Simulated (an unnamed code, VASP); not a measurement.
## Two plane-wave programs on Si

```xyz
2
Lattice="2.7692 0.0000 0.0000 -1.3846 2.3982 0.0000 0.0000 0.0000 4.5221" Properties=species:S:1:pos:R:3 pbc="T T T"
Si    0.0000    1.5988    1.1305
Si    1.3846    0.7994    3.3915
```

Alike in both runs: task relaxation of cell and atoms; functional LDA; k mesh 13 × 13 × 7; occupations fermi-dirac, width 0.1 eV; no spin polarisation.

|  | VASP | unnamed code |
| --- | --- | --- |
| version | VASP 6.6.1 | unnamed code |
| potentials or method | VASP PAW LDA potentials, release 64 (Si), cutoff 600 eV | plane waves (420 eV) with PAW, scalar-relativistic |
| valence electrons in the cell | 8 | 8 |

```tsv
	VASP	unnamed code	unnamed code less VASP
relaxed volume (Å³/atom)	13.85	13.83	-0.014
relaxed cell length with the largest relative difference (Å)	2.668	2.666	-0.0019
```

LDA's correlation is that of Perdew and Zunger in VASP and of Perdew and Wang (1992) in the unnamed code.
